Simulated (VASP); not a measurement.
# TeMo18S35 (a cell with a defect) in VASP: electric field gradients with PBE

Aim: the electric field gradients of TeMo18S35 (a cell with a defect) with PBE.

Everything below comes from runs of VASP 6.6.1. Logs are shortened: lines on timing, memory, paths and dates and some standing lists are left out, and cuts for length are marked.

### Step 1. The cell of the first run

The cell holds a defect, 54 atoms: a = 9.507 Å, b = 9.507 Å, c = 12.324 Å, α = 90.00°, β = 90.00°, γ = 120.00°.

### Step 2. Electric field gradients, PBE

INCAR reads:

```
ALGO = Normal ; EDIFF = 1E-8
ENCUT = 520 ; GGA = PE
ISIF = 2 ; ISMEAR = -1
LASPH = True ; LCHARG = False
LEFG = True ; LREAL = Auto
LUSENCCL = False ; LWAVE = False
NBANDS = 267 ; NELM = 60
PREC = Accurate ; SIGMA = 0.01
```

KPOINTS reads:

```
k-points
0
Gamma
  3 3 2
```

POSCAR reads:

```
TeMo18S35
1.0
    9.5070000000      0.0000000000      0.0000000000
   -4.7535000000      8.2333035138      0.0000000000
    0.0000000000      0.0000000000     12.3240000000
Mo Te S
18 1 35
Direct
    0.1111111111      0.2222222222      0.2500000000
    0.1111111111      0.5555555556      0.2500000000
    0.1111111111      0.8888888889      0.2500000000
    0.4444444444      0.2222222222      0.2500000000
    0.4444444444      0.5555555556      0.2500000000
    0.4444444444      0.8888888889      0.2500000000
    0.7777777778      0.2222222222      0.2500000000
    0.7777777778      0.5555555556      0.2500000000
    0.7777777778      0.8888888889      0.2500000000
    0.2222222222      0.1111111111      0.7500000000
    0.2222222222      0.4444444444      0.7500000000
    0.2222222222      0.7777777778      0.7500000000
    0.5555555556      0.1111111111      0.7500000000
    0.5555555556      0.4444444444      0.7500000000
    0.5555555556      0.7777777778      0.7500000000
    0.8888888889      0.1111111111      0.7500000000
    0.8888888889      0.4444444444      0.7500000000
    0.8888888889      0.7777777778      0.7500000000
    0.1111111111      0.2222222222      0.6230000000
    0.1111111111      0.5555555556      0.6230000000
    0.1111111111      0.8888888889      0.6230000000
    0.4444444444      0.2222222222      0.6230000000
    0.4444444444      0.5555555556      0.6230000000
    0.4444444444      0.8888888889      0.6230000000
    0.7777777778      0.2222222222      0.6230000000
    0.7777777778      0.5555555556      0.6230000000
    0.7777777778      0.8888888889      0.6230000000
    0.2222222222      0.1111111111      0.1230000000
    0.2222222222      0.4444444444      0.1230000000
    0.2222222222      0.7777777778      0.1230000000
    0.5555555556      0.1111111111      0.1230000000
    0.5555555556      0.4444444444      0.1230000000
    0.5555555556      0.7777777778      0.1230000000
    0.8888888889      0.1111111111      0.1230000000
    0.8888888889      0.4444444444      0.1230000000
    0.8888888889      0.7777777778      0.1230000000
    0.1111111111      0.2222222222      0.8770000000
    0.1111111111      0.5555555556      0.8770000000
    0.1111111111      0.8888888889      0.8770000000
    0.4444444444      0.2222222222      0.8770000000
    0.4444444444      0.5555555556      0.8770000000
    0.4444444444      0.8888888889      0.8770000000
    0.7777777778      0.2222222222      0.8770000000
    0.7777777778      0.5555555556      0.8770000000
    0.7777777778      0.8888888889      0.8770000000
    0.2222222222      0.1111111111      0.3770000000
    0.2222222222      0.4444444444      0.3770000000
    0.2222222222      0.7777777778      0.3770000000
    0.5555555556      0.1111111111      0.3770000000
    0.5555555556      0.4444444444      0.3770000000
    0.5555555556      0.7777777778      0.3770000000
    0.8888888889      0.1111111111      0.3770000000
    0.8888888889      0.4444444444      0.3770000000
    0.8888888889      0.7777777778      0.3770000000
```

Potentials or basis: VASP PAW PBE potentials, release 64 (Mo_sv, Te, S).

The run is started by

```bash
cat potpaw_PBE.64/Mo_sv/POTCAR potpaw_PBE.64/Te/POTCAR potpaw_PBE.64/S/POTCAR > POTCAR
mpirun -np 1 vasp_std > vasp.out
```

OUTCAR:

```text
EDIFF = 1E-8
   ENCUT = 520
   GGA = PE
   ISIF = 2
   ISMEAR = -1
   LASPH = True
   LREAL = Auto
   NELM = 60
   PREC = Accurate

 ion  position               nearest neighbor table
   1  0.111  0.222  0.250-  28 2.41  34 2.41  46 2.41  52 2.41  47 2.41  29 2.41   4 3.17   7 3.17
                             3 3.17   9 3.17   5 3.17   2 3.17
   2  0.111  0.556  0.250-  35 2.41  53 2.41  48 2.41  30 2.41  29 2.41  47 2.41   5 3.17   8 3.17
                             6 3.17   3 3.17   7 3.17   1 3.17
   3  0.111  0.889  0.250-  30 2.41  36 2.41  48 2.41  54 2.41  28 2.41  46 2.41   6 3.17   9 3.17
                             2 3.17   4 3.17   8 3.17   1 3.17
   4  0.444  0.222  0.250-  28 2.41  46 2.41  32 2.41  50 2.41  49 2.41  31 2.41   1 3.17   3 3.17
                             6 3.17   7 3.17   5 3.17   8 3.17
   5  0.444  0.556  0.250-  29 2.41  47 2.41  33 2.41  51 2.41  50 2.41  32 2.41   2 3.17   6 3.17
                             1 3.17   9 3.17   8 3.17   4 3.17
   6  0.444  0.889  0.250-  30 2.41  48 2.41  31 2.41  49 2.41  33 2.41  51 2.41   3 3.17   2 3.17
                             5 3.17   4 3.17   7 3.17   9 3.17
   7  0.778  0.222  0.250-  31 2.41  49 2.41  34 2.41  52 2.41  35 2.41  53 2.41   1 3.17   9 3.17
                             6 3.17   2 3.17   4 3.17   8 3.17
   8  0.778  0.556  0.250-  32 2.41  50 2.41  36 2.41  54 2.41  53 2.41  35 2.41   2 3.17   9 3.17
                             3 3.17   5 3.17   7 3.17   4 3.17
   9  0.778  0.889  0.250-  33 2.41  51 2.41  36 2.41  54 2.41  52 2.41  34 2.41   3 3.17   8 3.17
[... 42 lines left out ...]
  41  0.444  0.556  0.877-  11 2.41  15 2.41  14 2.41
  42  0.444  0.889  0.877-  12 2.41  13 2.41  15 2.41
  43  0.778  0.222  0.877-  13 2.41  16 2.41  17 2.41
[... 9 lines left out ...]
  53  0.889  0.444  0.377-   2 2.41   7 2.41   8 2.41
  54  0.889  0.778  0.377-   3 2.41   9 2.41   8 2.41

  LATTYP: Found a hexagonal cell.
 ALAT       =     9.5070000000
 C/A-ratio  =     1.2963079836

  Lattice vectors:

 A1 = (   9.5070000000,   0.0000000000,   0.0000000000)
 A2 = (  -4.7535000000,   8.2333035138,   0.0000000000)
 A3 = (   0.0000000000,   0.0000000000,  12.3240000000)

Analysis of symmetry for initial positions (statically):
=====================================================================
[... 1762 lines left out ...]

  FORCE on cell =-STRESS in cart. coord.  units (eV):
  Direction    XX          YY          ZZ          XY          YZ          ZX
  --------------------------------------------------------------------------------------
  -------------------------------------------------------------------------------------
  Total       22.0881675     22.0881675     29.0762016      0.0000000     -0.0000000     -0.0000000
  in kB       36.6860506     36.6860506     48.2924172      0.0000000     -0.0000000     -0.0000000
  external PRESSURE =      40.5548395 kB  Pullay stress =       0.0000000 kB

 VOLUME and BASIS-vectors are now :
 -----------------------------------------------------------------------------
  energy-cutoff  :      520.00
  volume of cell :      964.65
      direct lattice vectors                 reciprocal lattice vectors
     9.507000000  0.000000000  0.000000000     0.105185653  0.060728965 -0.000000000
    -4.753500000  8.233303514  0.000000000     0.000000000  0.121457930  0.000000000
     0.000000000  0.000000000 12.324000000     0.000000000 -0.000000000  0.081142486

 POSITION                                       TOTAL-FORCE (eV/Angst)
 -----------------------------------------------------------------------------------
      0.00000      1.82962      3.08100         0.000000     -0.000000      0.011901
     -1.58450      4.57406      3.08100        -0.014670      0.002011     -0.013741
     -3.16900      7.31849      3.08100        -0.005593     -0.013710     -0.013741
      3.16900      1.82962      3.08100         0.009076      0.011699     -0.013741
      1.58450      4.57406      3.08100         0.014670      0.002011     -0.013741
     -0.00000      7.31849      3.08100         0.000000     -0.000000      0.000445
[... 46 lines left out ...]
      6.33800      3.65925      4.64615        -0.010280      0.005935     -0.072635
      4.75350      6.40368      4.64615         0.000000     -0.011870     -0.072635
 -----------------------------------------------------------------------------------
    total drift:                               -0.000000     -0.000009      0.003894

  FREE ENERGIE OF THE ION-ELECTRON SYSTEM (eV)
  ---------------------------------------------------
  free  energy   TOTEN  =      -388.6631327911 eV

  energy  without entropy=     -388.6631327911  energy(sigma->0) =     -388.66313279

 Electric field gradients (V/A^2)
---------------------------------------------------------------------
 ion       V_xx      V_yy      V_zz      V_xy      V_xz      V_yz
---------------------------------------------------------------------
   1      39.523    39.522   -79.044    -0.001    -0.000     0.000
   2      39.418    39.150   -78.567    -0.138     0.514    -0.666
   3      39.098    39.469   -78.567     0.046    -0.320     0.779
   4      39.336    39.231   -78.567     0.183    -0.834    -0.112
   5      39.418    39.150   -78.567     0.137    -0.514    -0.666
   6      39.509    39.508   -79.017    -0.001     0.000    -0.000
[... 46 lines left out ...]
  53      25.842    26.165   -52.007     0.280     0.191    -0.110
  54      26.326    25.681   -52.007     0.000    -0.000     0.221
---------------------------------------------------------------------

 Electric field gradients after diagonalization (V/A^2)
 (convention: |V_zz| > |V_xx| > |V_yy|)
----------------------------------------------------------------------
 ion       V_xx      V_yy      V_zz     asymmetry (V_yy - V_xx)/ V_zz
----------------------------------------------------------------------
   1      39.523    39.521   -79.044       0.000
   2      39.481    39.093   -78.573       0.005
   3      39.479    39.094   -78.573       0.005
   4      39.479    39.094   -78.573       0.005
   5      39.480    39.094   -78.573       0.005
   6      39.509    39.507   -79.017       0.000
[... 46 lines left out ...]
  53      26.327    25.681   -52.007       0.012
  54      26.326    25.681   -52.007       0.012
----------------------------------------------------------------------

           NMR quadrupolar parameters

 Cq : quadrupolar parameter    Cq=e*Q*V_zz/h
 eta: asymmetry parameters     (V_yy - V_xx)/ V_zz
 Q  : nuclear electric quadrupole moment in mb (millibarn)
----------------------------------------------------------------------
 ion       Cq(MHz)       eta       Q (mb)
----------------------------------------------------------------------
   1      -0.191       0.000       1.000
   2      -0.190       0.005       1.000
   3      -0.190       0.005       1.000
   4      -0.190       0.005       1.000
   5      -0.190       0.005       1.000
   6      -0.191       0.000       1.000
[... 46 lines left out ...]
  53      -0.126       0.012       1.000
  54      -0.126       0.012       1.000
----------------------------------------------------------------------
```

Wall time 7.1 min (1 × NVIDIA H100 80GB with 1 thread of AMD EPYC 7R13 (Zen 3), shared host); peak memory 2.4 GiB.

What came out:

```
Free energy                             : -388.6631 eV
Pressure                                : 4.1 GPa
Largest force                           : 8.964 eV/Å
Band gap on the k mesh                  : 0.94 eV
Largest electric field gradient by atom : Mo -79.0, -78.6, -79.4, -95.6, -79.1, -77.8 (each value once); Te -280.1; S -54.6, -51.3, -51.5, -51.6, -51.9, -52.0, -44.8, -50.2, -53.9, -51.8, -49.0, -51.7 (each value once) V/Å²
```

Forces in eV/Å, atoms in the order of the input:
```
Mo   0.000  0.000  0.012
Mo  -0.015  0.002 -0.014
Mo  -0.006 -0.014 -0.014
Mo   0.009  0.012 -0.014
Mo   0.015  0.002 -0.014
Mo   0.000  0.000  0.000
Mo  -0.009  0.012 -0.014
Mo   0.000  0.000 -0.006
Mo   0.006 -0.014 -0.014
Mo   2.821 -1.629  2.988
Mo   0.000  3.257  2.988
Mo   0.034  0.020  0.079
Mo   0.000 -0.039  0.079
Mo   0.079  0.046  0.089
Mo  -0.034  0.020  0.079
Mo  -2.821 -1.629  2.988
Mo  -0.079  0.046  0.089
Mo   0.000 -0.092  0.089
Te   0.000  0.000 -8.964
S   -0.082  0.104 -0.019
S    0.049 -0.122 -0.019
S    0.131  0.019 -0.019
S    0.082  0.104 -0.019
S    0.000  0.000  0.072
S   -0.131  0.019 -0.019
S    0.000  0.000  0.088
S   -0.049 -0.122 -0.019
S   -0.002  0.001  0.072
S    0.000 -0.003  0.072
S   -0.003 -0.002  0.071
S    0.000  0.003  0.071
S   -0.001 -0.001  0.073
S    0.003 -0.002  0.071
S    0.002  0.001  0.072
S    0.001 -0.001  0.073
S    0.000  0.001  0.073
S    0.000  0.000  0.129
S   -0.143  0.003 -0.050
S   -0.069 -0.125 -0.050
S    0.074  0.123 -0.050
S    0.143  0.003 -0.050
S    0.000  0.000 -0.111
S   -0.074  0.123 -0.050
S    0.000  0.000 -0.098
S    0.069 -0.125 -0.050
S    0.026 -0.015 -0.104
S    0.000  0.030 -0.104
S    0.004  0.002 -0.070
S    0.000 -0.004 -0.070
S    0.010  0.006 -0.073
S   -0.004  0.002 -0.070
S   -0.026 -0.015 -0.104
S   -0.010  0.006 -0.073
S    0.000 -0.012 -0.073
```

Stress tensor (GPa, compression positive):
```
3.67 0.00 0.00
0.00 3.67 0.00
0.00 0.00 4.83
```

Electric field gradients, principal values (V/Å²):
```
 atom    least   middle  greatest (by size)
 1 Mo   39.521   39.523             -79.044
 2 Mo   39.093   39.481             -78.573
 3 Mo   39.094   39.479             -78.573
 4 Mo   39.094   39.479             -78.573
 5 Mo   39.094   39.480             -78.573
 6 Mo   39.507   39.509             -79.017
 7 Mo   39.093   39.481             -78.573
 8 Mo   39.685   39.687             -79.371
 9 Mo   39.094   39.480             -78.573
10 Mo   46.505   49.107             -95.612
11 Mo   46.504   49.108             -95.612
12 Mo   38.464   40.678             -79.142
13 Mo   38.464   40.678             -79.142
14 Mo   37.357   40.443             -77.800
15 Mo   38.462   40.679             -79.142
16 Mo   46.504   49.108             -95.612
17 Mo   37.356   40.444             -77.800
18 Mo   37.357   40.443             -77.800
19 Te  140.033  140.033            -280.066
 20 S   22.271   32.314             -54.585
 21 S   22.271   32.314             -54.585
 22 S   22.271   32.314             -54.585
 23 S   22.270   32.314             -54.585
 24 S   25.659   25.661             -51.320
 25 S   22.271   32.314             -54.585
 26 S   25.773   25.774             -51.548
 27 S   22.270   32.314             -54.585
 28 S   25.802   25.839             -51.641
 29 S   25.802   25.838             -51.641
 30 S   25.877   26.000             -51.877
 31 S   25.877   26.000             -51.877
 32 S   25.735   26.253             -51.988
 33 S   25.878   26.000             -51.877
 34 S   25.802   25.838             -51.641
 35 S   25.734   26.254             -51.988
 36 S   25.735   26.253             -51.988
 37 S   22.424   22.425             -44.849
 38 S   22.008   28.171             -50.178
 39 S   22.008   28.170             -50.178
 40 S   22.008   28.170             -50.178
 41 S   22.007   28.171             -50.178
 42 S   26.944   26.945             -53.889
 43 S   22.008   28.171             -50.178
 44 S   25.910   25.911             -51.821
 45 S   22.007   28.171             -50.178
 46 S   23.910   25.125             -49.036
 47 S   23.910   25.126             -49.036
 48 S   25.765   25.957             -51.722
 49 S   25.765   25.957             -51.722
 50 S   25.681   26.326             -52.007
 51 S   25.766   25.956             -51.722
 52 S   23.910   25.126             -49.036
 53 S   25.681   26.327             -52.007
 54 S   25.681   26.326             -52.007
```

Caveat: without QUAD_EFG the Cq values of the log hold for a quadrupole moment of 1 mb, not for the nuclei; spin-orbit coupling is left out, which moves the levels of the heavy elements.
